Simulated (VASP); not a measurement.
# MnO2 (R-3m) in VASP: a series of runs

Aim: see how the results for MnO2 move with the level of theory and the settings. Levels: PBEsol, LDA, PBEsol+D3(BJ). Tasks: single point.

Program: VASP 6.6.1. These are calculated values, not measurements. Logs are shortened: lines on timing, memory, paths and dates and some standing lists are left out, and cuts for length are marked.

### Step 1. The cell of the first run

Symmetry: R-3m, No. 166, trigonal system. Conventional cell: a = 2.857 Å, b = 2.857 Å, c = 13.752 Å, α = 90.00°, β = 90.00°, γ = 120.00°. Mn (site symmetry -3m) has 6 O at 1.90 Å within 2.5 Å. O (site symmetry 3m) has 3 Mn at 1.90 Å and 3 O at 2.51 Å within 2.6 Å.

### Step 2. Single point, PBEsol

INCAR reads:

```
SYSTEM = MnO2
PREC     = Accurate       ! precision mode
ENCUT    = 700            ! plane-wave cutoff, eV
EDIFF    = 1E-6           ! SCF threshold, eV
ISMEAR   = -1             ! smearing method
SIGMA    = 0.05           ! smearing width, eV
LREAL    = .False.        ! projectors in reciprocal space
LASPH    = .True.         ! aspherical terms in the spheres
NELM     = 120            ! most SCF steps
ALGO     = Normal         ! electronic algorithm
ISIF     = 2              ! what is computed and relaxed
LWAVE    = .False.        ! write WAVECAR
LCHARG   = .True.         ! write CHGCAR
GGA      = PS             ! functional
LELF     = .True.         ! ELF
LVHAR    = .True.       
NBANDS   = 20             ! bands
GGA_COMPAT= .False.
```

KPOINTS reads:

```
regular mesh
0
Gamma
  11 11 11
  0 0 0
```

POSCAR reads:

```
MnO2
1.0
    1.4284348394      0.8247072390      4.5839315268
   -1.4284348394      0.8247072390      4.5839315268
    0.0000000000     -1.6494144781      4.5839315268
Mn O
1 2
Direct
    0.0000000000      0.0000000000      0.0000000000
    0.7356355100      0.7356355100      0.7356355100
    0.2643644900      0.2643644900      0.2643644900
```

Potentials or basis: VASP PAW PBE potentials, release 64 (Mn_sv, O).

Launch:

```
cat potpaw_PBE.64/Mn_sv/POTCAR potpaw_PBE.64/O/POTCAR > POTCAR
mpirun -np 1 vasp_std > vasp.out
```

OUTCAR:

```text
SYSTEM = MnO2
   PREC = Accurate
   ENCUT = 700
   EDIFF = 1E-6
   ISMEAR = -1
   LREAL = .False.
   LASPH = .True.
   NELM = 120
   ISIF = 2
   GGA = PS

 ion  position               nearest neighbor table
   1  0.000  0.000  0.000-   2 1.90   3 1.90   2 1.90   2 1.90   3 1.90   3 1.90
   2  0.736  0.736  0.736-   1 1.90   1 1.90   1 1.90
   3  0.264  0.264  0.264-   1 1.90   1 1.90   1 1.90

  LATTYP: Found a trigonal (rhomboedric) cell.
 ALAT       =     4.8716523237
 COS(alpha) =     0.8280515398

  Lattice vectors:

 A1 = (   1.4284348394,   0.8247072390,   4.5839315268)
 A2 = (  -1.4284348394,   0.8247072390,   4.5839315268)
 A3 = (   0.0000000000,  -1.6494144781,   4.5839315268)

Analysis of symmetry for initial positions (statically):
=====================================================================
 Subroutine PRICEL returns:
 Original cell was already a primitive cell.

 Routine SETGRP: Setting up the symmetry group for a
 trigonal (rhombohedral) supercell.

 Subroutine GETGRP returns: Found 12 space group operations
 (whereof 12 operations were pure point group operations)
 out of a pool of 12 trial point group operations.

The static configuration has the point symmetry D_3d.

Analysis of symmetry for dynamics (positions and initial velocities):
=====================================================================
 Subroutine PRICEL returns:
 Original cell was already a primitive cell.

 Routine SETGRP: Setting up the symmetry group for a
 trigonal (rhombohedral) supercell.

 Subroutine GETGRP returns: Found 12 space group operations
 (whereof 12 operations were pure point group operations)
 out of a pool of 12 trial point group operations.

The dynamic configuration has the point symmetry D_3d.

 Subroutine INISYM returns: Found 12 space group operations
 (whereof 12 operations are pure point group operations),
 and found     1 'primitive' translations

----------------------------------------------------------------------------------------

                                     Primitive cell

  volume of cell :      32.4003

  direct lattice vectors                    reciprocal lattice vectors
     1.428434839  0.824707239  4.583931527     0.350033468  0.202091917  0.072717782
    -1.428434839  0.824707239  4.583931527    -0.350033468  0.202091917  0.072717782
     0.000000000 -1.649414478  4.583931527     0.000000000 -0.404183833  0.072717782

  length of vectors
[... 82 lines left out ...]
   ENCUT  =  700.0 eV  51.45 Ry    7.17 a.u.  10.51 10.51 10.51*2*pi/ulx,y,z
   NELM   =    120;   NELMIN=  2; NELMDL= -5     # of ELM steps
   EDIFF  = 0.1E-05   stopping-criterion for ELM
   LREAL  =      F    real-space projection
   EDIFFG = 0.1E-04   stopping-criterion for IOM
   NSW    =      0    number of steps for IOM
   IBRION =     -1    ionic relax: 0-MD 1-quasi-New 2-CG
   NFREE  =      0    steps in history (QN), initial steepest desc. (CG)
   ISIF   =      2    stress and relaxation
   ISYM   =      2    0-nonsym 1-usesym 2-fastsym
   POTIM  = 0.5000    time-step for ionic-motion
   TEBEG  =    0.0;   TEEND  =   0.0 temperature during run
   PSTRESS=    0.0 pullay stress
   NELECT =      27.0000    total number of electrons
   NUPDOWN=      -1.0000    fix difference up-down
   EMIN   =  10.00;   EMAX   =-10.00  energy-range for DOS
   EFERMI =   0.00;   METHOD = LEGACY
   ISMEAR =    -1;   SIGMA  =   0.05  broadening in eV -4-tet -1-fermi 0-gaus
   EFERMI_NEDOS =   21; number of points for ismear=-14 and -15
   IALGO  =     38    algorithm
   IMIX   =      4    mixing-type and parameters
     AMIX     =   0.40;   BMIX     =  1.00
     AMIX_MAG =   1.60;   BMIX_MAG =  1.00
  volume/ion in A,a.u.               =      10.80        72.88
  Fermi-wavevector in a.u.,A,eV,Ry     =   1.540563  2.911243 32.291187  2.373335
  Thomas-Fermi vector in A             =   2.646633
   LORBIT       =      0    0 simple, 1 ext, 2 COOP (PROOUT), +10 PAW based schemes
   GGA     = PS    functional components
   LHFCALC =     F    Hartree Fock is set to
   AEXX    =    0.0000 exact exchange contribution
   IVDW    =     0    specifies the selected vdW correction
   LEPSILON=     F    determine dielectric tensor
   LRPA    =     F    only Hartree local field effects (RPA)
 non-spin polarized calculation
  energy-cutoff  :      700.00
  volume of cell :       32.40
 maximum number of plane-waves:      1377
 NGX is ok and might be reduce to    42
   NGX = 21   NGY = 21   NGZ = 21

 number of electron      27.0000001 magnetization

 Free energy of the ion-electron system (eV)
  ---------------------------------------------------
  ext. energy  EPLUGINS =         0.00000000
  ---------------------------------------------------
  free energy    TOTEN  =       -24.18147870 eV

  energy without entropy =      -24.13959224  energy(sigma->0) =      -24.16053547

 E-fermi :   4.5999     XC(G=0): -11.1475

 val. band max:        4.5986656590   @ k =  -0.4545   0.3636   0.0000
 cond. band min:       4.6036226365   @ k =  -0.2727  -0.4545   0.1818
 fundamental gap:      0.0049569775
 Fermi energy:         4.5998907533

 k-point     1 :       0.0000    0.0000    0.0000
  band No.  band energies     occupation
      1     -75.1719      2.00000
      2     -44.0309      2.00000
      3     -44.0309      2.00000
      4     -43.8644      2.00000
      5     -15.3329      2.00000
      6     -13.0296      2.00000
[... 541 lines left out ...]
     19      17.9365      0.00000
     20      19.5108      0.00000

 [... further k-points ...]

------------------------ aborting loop because EDIFF is reached ----------------------------------------

  FORCE on cell =-STRESS in cart. coord.  units (eV):
  Direction    XX          YY          ZZ          XY          YZ          ZX
  --------------------------------------------------------------------------------------
  -------------------------------------------------------------------------------------
  Total       -3.2614720     -3.2614720     -0.9934369      0.0000000      0.0000000      0.0000000
  in kB     -161.2778112   -161.2778112    -49.1248534      0.0000000      0.0000000      0.0000000
  external PRESSURE =    -123.8934920 kB  Pullay stress =       0.0000000 kB

 VOLUME and BASIS-vectors are now :
 -----------------------------------------------------------------------------
  energy-cutoff  :      700.00
  volume of cell :       32.40
      direct lattice vectors                 reciprocal lattice vectors
     1.428434839  0.824707239  4.583931527     0.350033468  0.202091917  0.072717782
    -1.428434839  0.824707239  4.583931527    -0.350033468  0.202091917  0.072717782
     0.000000000 -1.649414478  4.583931527     0.000000000 -0.404183833  0.072717782

 POSITION                                       TOTAL-FORCE (eV/Angst)
 -----------------------------------------------------------------------------------
      0.00000      0.00000      0.00000         0.000000      0.000000      0.000000
      0.00000     -0.00000     10.11631         0.000000      0.000000     -0.561212
      0.00000     -0.00000      3.63549         0.000000     -0.000000      0.561212
 -----------------------------------------------------------------------------------
    total drift:                               -0.000000     -0.000000      0.000000

  FREE ENERGIE OF THE ION-ELECTRON SYSTEM (eV)
  ---------------------------------------------------
  free  energy   TOTEN  =       -24.1814787039 eV

  energy  without entropy=      -24.1395922401  energy(sigma->0) =      -24.16053547
```

OSZICAR:

```text
N       E                     dE             d eps       ncg     rms          rms(c)
DAV:   1     0.409337436332E+03    0.40934E+03   -0.17419E+04  6108   0.198E+03
DAV:   2     0.494462455491E+01   -0.40439E+03   -0.39009E+03  5892   0.600E+02
DAV:   3    -0.292930743052E+02   -0.34238E+02   -0.33145E+02  7208   0.189E+02
DAV:   4    -0.318988015241E+02   -0.26057E+01   -0.25871E+01 10564   0.469E+01
DAV:   5    -0.319545654368E+02   -0.55764E-01   -0.55673E-01  7516   0.629E+00    0.271E+01
DAV:   6    -0.384647685494E+02   -0.65102E+01   -0.18677E+02  8584   0.153E+02    0.703E+01
DAV:   7    -0.242914963833E+02    0.14173E+02   -0.11002E+02  8536   0.131E+02    0.457E+00
DAV:   8    -0.241927526811E+02    0.98744E-01   -0.22157E+00  8876   0.179E+01    0.196E+00
DAV:   9    -0.241819252377E+02    0.10827E-01   -0.13147E-01  9516   0.476E+00    0.967E-01
DAV:  10    -0.241826748021E+02   -0.74956E-03   -0.31207E-02 10364   0.203E+00    0.540E-01
DAV:  11    -0.241814039516E+02    0.12709E-02   -0.10595E-02  8912   0.166E+00    0.192E-01
DAV:  12    -0.241816474152E+02   -0.24346E-03   -0.12109E-03  9524   0.462E-01    0.161E-01
DAV:  13    -0.241814775019E+02    0.16991E-03   -0.10751E-03  9156   0.408E-01    0.805E-02
DAV:  14    -0.241814793347E+02   -0.18327E-05   -0.45547E-05  9312   0.943E-02    0.407E-02
DAV:  15    -0.241814787039E+02    0.63080E-06   -0.44742E-06  6440   0.348E-02
   1 F= -.24181479E+02 E0= -.24160535E+02  d E =-.418865E-01
```

Run time: 4.1 min. Hardware: 1 thread of Intel Xeon Platinum 8488C (Sapphire Rapids), shared host; peak memory 0.34 GiB.

Results:

| Item | Value |
| --- | --- |
| Free energy | -24.1815 eV |
| Pressure | -12.4 GPa |
| Largest force | 0.561 eV/Å |
| Band gap on the k mesh | zero (an odd number of electrons rules out a gap without spin polarisation) |

Forces on the atoms (eV/Å):
```
Mn   0.000  0.000  0.000
O    0.000  0.000 -0.561
O    0.000  0.000  0.561
```

Caveat: the stress differs along the axes, from -16 to -5 GPa; the PAW data sets were made with another functional, which shifts forces and pressure a little; an odd number of electrons without spin polarisation forces a metal; a magnetic or distorted state may lie lower; the run has no spin polarisation; semilocal functionals often make such compounds metallic where correlation or magnetic order opens a gap, which also shifts bond lengths.

(Part 1 of 2 ends here.)
